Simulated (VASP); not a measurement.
Wanted: the native input for a VASP 6.6.1 run.

```yaml
Task: single point
Functional: PBE
Potentials_or_basis: VASP PAW PBE potentials, release 64 (Ir)
Cutoff: 400 eV
k_mesh: 9 × 9 × 4
Occupations: gaussian, width 0.1 eV
Spin: no spin polarisation
Dipole_correction: no
Further_INCAR_settings: ALGO = Normal; EDIFF = 1e-06; NBANDS = 16
```

The structure of Ir lies in POSCAR:

```
Ir
1.0
    4.5490000000      0.0000000000      0.0000000000
   -2.2745000000      3.9395495618      0.0000000000
    0.0000000000      0.0000000000      8.2290000000
Ir
2
Direct
    0.3333333333      0.6666666667      0.2500000000
    0.6666666667      0.3333333333      0.7500000000
```

These files were run (other wordings do the same):

INCAR

```
SYSTEM = Ir
PREC = Accurate
ENCUT = 400
EDIFF = 1E-6
ISMEAR = 0
SIGMA = 0.1
LREAL = .False.
LASPH = .True.
NELM = 120
ALGO = Normal
ISIF = 2
LWAVE = .False.
LCHARG = .False.
GGA = PE
NBANDS = 16
GGA_COMPAT = .False.
```

KPOINTS

```
Automatic mesh
0
Gamma
  9 9 4
  0 0 0
```

Potentials or basis: VASP PAW PBE potentials, release 64 (Ir).

Command:

```sh
$ cat potpaw_PBE.64/Ir/POTCAR > POTCAR
$ mpirun -np 1 vasp_std > vasp.out
```

It gave:

| Quantity | Value |
| --- | --- |
| Pressure | -4.7 GPa |
| Band gap on the k mesh | zero (band 9 reaches -2.66 eV, above the bottom of band 10 at -2.79 eV) |

Caveat: spin-orbit coupling is left out, which moves the levels of the heavy elements.

Run time: 28 s on 1 thread of Intel(R) Xeon(R) 6975P-C (Granite Rapids), on a shared host, peak memory 0.22 GiB.
